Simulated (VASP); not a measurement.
Wanted: the native input for a VASP 6.6.1 run.

- Task: single point
- Functional: PBE
- Potentials or basis: VASP PAW PBE potentials, release 64 (Hf_pv, Mg, O)
- Cutoff: 520 eV
- k mesh: 1 × 1 × 1
- Occupations: fermi-dirac, width 0.01 eV
- Spin: no spin polarisation
- Dipole correction: no
- Further INCAR settings: ALGO = Normal; EDIFF = 1e-06; NBANDS = 98

The structure of Hf7MgO15 (a cell with a defect) lies in POSCAR:

```
Hf7MgO15
1.0
   -3.6047748000      3.6047748000      5.2647067900
    3.6047748000     -3.6047748000      5.2647067900
    3.6047748000      3.6047748000     -5.2647067900
Hf Mg O
7 1 15
Direct
    0.0195563807     -0.0131881666      0.5258848772
    0.0205665428      0.5044508804     -0.0185856755
    0.5313940777      0.0104414256     -0.0006697242
   -0.0369786443     -0.0547003584     -0.0516982625
    0.0489543823      0.5234898271      0.5278378263
    0.5649821992      0.0165384206      0.5407454761
    0.4874367396      0.4669982692     -0.0174134618
    0.5234928924      0.5136775233      0.5285102624
    0.1140108483      0.3413451049      0.7124075742
   -0.0156330540      0.8547998701      0.1815571693
    0.6222365925      0.8490573669      0.7146523290
    0.3684090625      0.0963767729      0.6915638739
    0.4747259178      0.3260389785      0.1692386461
    0.8649735842      0.2038655263      0.1829662817
    0.8831665625      0.6077287502      0.7155494980
    0.1501655464      0.5519224066      0.3263226181
    0.1682198550      0.9089129515      0.8103867095
    0.6398200472      0.3757010046      0.7601280935
    0.6681577739      1.0424991747      0.3346857898
    0.3407027113     -0.2827159989      0.1776857299
    0.4016324298      0.6436643175      0.7997701593
    0.9130021750      0.1438858442      0.8041104008
    0.7926971833      0.6796298848      0.3370387889
```

The input as run:

INCAR

```
SYSTEM = Hf7MgO15
PREC = Accurate
ENCUT = 520
EDIFF = 1E-6
ISMEAR = -1
SIGMA = 0.01
LREAL = .False.
LASPH = .True.
NELM = 120
ALGO = Normal
ISIF = 2
LWAVE = .False.
LCHARG = .False.
GGA = PE
NBANDS = 98
GGA_COMPAT = .False.
```

KPOINTS

```
regular mesh
0
Gamma
  1 1 1
  0 0 0
```

Potentials or basis: VASP PAW PBE potentials, release 64 (Hf_pv, Mg, O).

Launch:

```console
$ cat potpaw_PBE.64/Hf_pv/POTCAR potpaw_PBE.64/Mg/POTCAR potpaw_PBE.64/O/POTCAR > POTCAR
$ mpirun -np 1 vasp_gam > vasp.out
```

It gave:

| Property | Result |
| --- | --- |
| Pressure | -3.7 GPa |
| Largest force | 0.194 eV/Å |

Caveat: the k points lie up to 1.06 Å⁻¹ apart, too coarse for converged energies, forces and pressures.

Wall time 110 s on 1 thread of Intel(R) Xeon(R) Processor (Emerald Rapids), with other jobs on the host, peak memory 0.41 GiB.
